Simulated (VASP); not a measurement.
Write the native input for VASP 6.6.1 that does the following.

* Task: relaxation of cell and atoms
* Functional: PBE
* Potentials or basis: VASP PAW PBE potentials, release 64 (K_sv, Br)
* Cutoff: 500 eV
* k mesh: 8 × 8 × 8
* Occupations: fermi-dirac, width 0.0127 eV
* Spin: no spin polarisation
* Dipole correction: no
* Further INCAR settings: ALGO = Normal; EDIFF = 1e-07; IBRION = 2; EDIFFG = -0.01; NSW = 80; ISIF = 3

The structure of KBr lies in POSCAR:

```
KBr
1.0
    0.0000000000      3.3069800000      3.3069800000
    3.3069800000      0.0000000000      3.3069800000
    3.3069800000      3.3069800000      0.0000000000
K Br
1 1
Direct
    0.0000000000      0.0000000000      0.0000000000
    0.5000000000      0.5000000000      0.5000000000
```

One way to write it, as run:

INCAR

```
SYSTEM = KBr
ALGO     = Normal         ! electronic algorithm
EDIFF    = 1E-7           ! SCF threshold, eV
EDIFFG   = -0.01          ! ionic threshold
ENCUT    = 500            ! plane-wave cutoff, eV
GGA      = PE             ! functional
GGA_COMPAT= .FALSE.      
IBRION   = 2              ! ionic algorithm
ISIF     = 3              ! what is computed and relaxed
ISMEAR   = -1             ! smearing method
LASPH    = .TRUE.         ! aspherical terms in the spheres
LCHARG   = .FALSE.        ! write CHGCAR
LREAL    = .FALSE.        ! projectors in reciprocal space
LWAVE    = .FALSE.        ! write WAVECAR
NELM     = 120            ! most SCF steps
NELMIN   = 4            
NSW      = 80             ! ionic steps
PREC     = Accurate       ! precision mode
SIGMA    = 0.0127         ! smearing width, eV
```

KPOINTS

```
k-points
0
G
  8 8 8
  0 0 0
```

Potentials or basis: VASP PAW PBE potentials, release 64 (K_sv, Br).

The run is started by

```bash
$ cat potpaw_PBE.64/K_sv/POTCAR potpaw_PBE.64/Br/POTCAR > POTCAR
$ mpirun -np 1 vasp_std > vasp.out
```

It gave:

```
Relaxed volume                        : 37.85 Å³/atom
Relaxed cell                          : a = 4.748 Å, b = 4.748 Å, c = 4.748 Å, α = 60.00°, β = 60.00°, γ = 60.00°
Space group after relaxing (to 0.1 Å) : Fm-3m (No. 225)
Energy gained by relaxing             : 3.1 meV/atom
Ionic steps                           : 3
Pressure after relaxing               : 0.0 GPa
Band gap on the k mesh                : 4.30 eV
```

It took 110 s on 1 thread of Intel Xeon 8481C, with other jobs on the host, peak memory 0.22 GiB.
